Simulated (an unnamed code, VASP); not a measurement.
## One calculation of Hf3H4, two programs

```
Hf H
1.0
     2.89585    0.00000    0.00000
     0.00000    5.62933    0.00000
     0.00000    0.00000    5.85537
Hf H
3 4
Direct
  0.50000 0.50000 0.24648
  0.50000 0.50000 0.75352
  0.00000 0.00000 0.00000
  0.50000 0.15404 0.19996
  0.50000 0.84596 0.80004
  0.50000 0.15404 0.80004
  0.50000 0.84596 0.19996
```

Alike in both runs: functional PBE; k mesh 5 × 4 × 3; occupations gaussian, width 0.2 eV; no spin polarisation.

The unnamed code relaxed the structure, and its values are those at the end. VASP's run is a single point on that final structure, the one shown.

|  | VASP | unnamed code |
| --- | --- | --- |
| version | VASP 6.6.1 | unnamed code |
| potentials or method | VASP PAW PBE potentials, release 64 (Hf_pv, H) | scalar-relativistic, plane waves, PAW |
| plane-wave cutoff (eV) | 500 | 420 |
| valence electrons in the cell | 34 | 82 |

|  | VASP | unnamed code | unnamed code less VASP |
| --- | --- | --- | --- |
| gap on the k mesh at the Fermi level (eV) | none | none | - |
| pressure (GPa) | -0.3 | 0.1 | +0.44 |
| rms of the force components (eV/Å) | 0.011 | 0.006 | -0.0049 |

A gap of «none» marks a metal or a gap that the smearing closes. VASP's potentials hold 34 valence electrons a cell and the unnamed code's 82, so a difference there can come from the potentials and not from the codes.

The k mesh is coarse, so the values compare programs but aren't converged. Spin-orbit coupling is off throughout.

Run times:

- unnamed code: 84 s of wall time on 1 thread of an Arm Neoverse V1, started by `dft run input.yaml --threads 1 --pin off --max-ram 2560MiB --backend cpu --events-out ev --progress --plain --runs-dir out`.

Each time is that of a single run on a shared host, so it is rough. The unnamed code's time covers its whole relaxation, of 11 steps. The unnamed code was a development build. These times show the scale of the cost.
